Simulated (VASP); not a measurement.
**Zn: single point with r2SCAN**

Crystal: Zn.

```xyz
2
Lattice="0.0000 2.8050 2.8050 2.8050 0.0000 2.8050 2.8050 2.8050 0.0000" Properties=species:S:1:pos:R:3 pbc="T T T"
Zn    0.7012    0.7012    0.7012
Zn    4.9087    4.9087    4.9087
```

This isn't the form of Zn at room conditions, which is hcp.

* Program: VASP 6.6.1
* Task: single point
* Functional: r2SCAN
* Potentials or basis: VASP PAW PBE potentials, release 64 (Zn)
* Cutoff: 520 eV
* k mesh: 11 × 11 × 11
* Occupations: fermi-dirac, width 0.1 eV
* Spin: no spin polarisation

```json
{
 "Pressure": "1.9 GPa",
 "Band gap on the k mesh": "zero (bands 12 and 13 overlap by 6.78 eV)"
}
```

Levels at points of the mesh, in eV from the Fermi level:
```tsv
k point	band 10	band 11	band 12	band 13	band 14	band 15
(0.00, 0.00, 0.00)	-7.08	-7.08	5.92	5.92	5.92	7.42
```

Wall time 3 min on 1 thread of Intel Xeon 8481C, with other jobs on the host, peak memory 0.19 GiB.

Caveat: the PAW data sets were made with another functional, which shifts forces and pressure a little.
